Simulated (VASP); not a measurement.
**Rh: relaxation of cell and atoms with PBE**

Rh:

```
Rh
1.0
     0.00000    1.91683    1.91683
     1.91683    0.00000    1.91683
     1.91683    1.91683    0.00000
Rh
1
Direct
  0.00000 0.00000 0.00000
```

```yaml
Program: VASP 6.6.1
Task: relaxation of cell and atoms
Functional: PBE
Potentials_or_basis: VASP PAW PBE potentials, release 64 (Rh_pv)
Cutoff: 500 eV
k_mesh: 18 × 18 × 18
Occupations: gaussian, width 0.1 eV
Spin: no spin polarisation
Dipole_correction: no
Further_INCAR_settings: ALGO = Normal; EDIFF = 1e-07; IBRION = 2; EDIFFG = -0.002; NSW = 100; ISIF = 3
```

```json
{
  "Relaxed volume": "14.05 Å³/atom",
  "Relaxed cell": "a = 2.708 Å, b = 2.708 Å, c = 2.708 Å, α = 60.00°, β = 60.00°, γ = 60.00°",
  "Space group after relaxing (to 0.1 Å)": "Fm-3m (No. 225)",
  "Energy gained by relaxing": "0.1 meV/atom",
  "Ionic steps": "3",
  "Pressure after relaxing": "0.0 GPa",
  "Band gap on the k mesh": "zero (an odd number of electrons rules out a gap without spin polarisation)"
}
```

Final structure:
```xyz
1
Lattice="0.0000 1.9152 1.9152 1.9152 0.0000 1.9152 1.9152 1.9152 0.0000" Properties=species:S:1:pos:R:3 pbc="T T T"
Rh    0.0000    0.0000    0.0000
```

Levels at points of the mesh, in eV from the Fermi level:
```tsv
k point	band 3	band 4	band 5	band 6	band 7	band 8	band 9	band 10	band 11
(0.00, 0.00, 0.00)	-46.35	-7.80	-2.98	-2.98	-2.98	-0.97	-0.97	16.01	20.58
(0.50, 0.00, 0.00)	-46.44	-5.94	-3.05	-3.05	0.54	0.54	0.76	8.42	15.50
(0.50, 0.50, 0.00)	-46.60	-6.12	-5.76	0.51	0.94	0.94	3.24	12.00	13.19
```

Wall time 56 s on 1 thread of Intel Xeon 8481C, with other jobs on the host, peak memory 0.15 GiB.
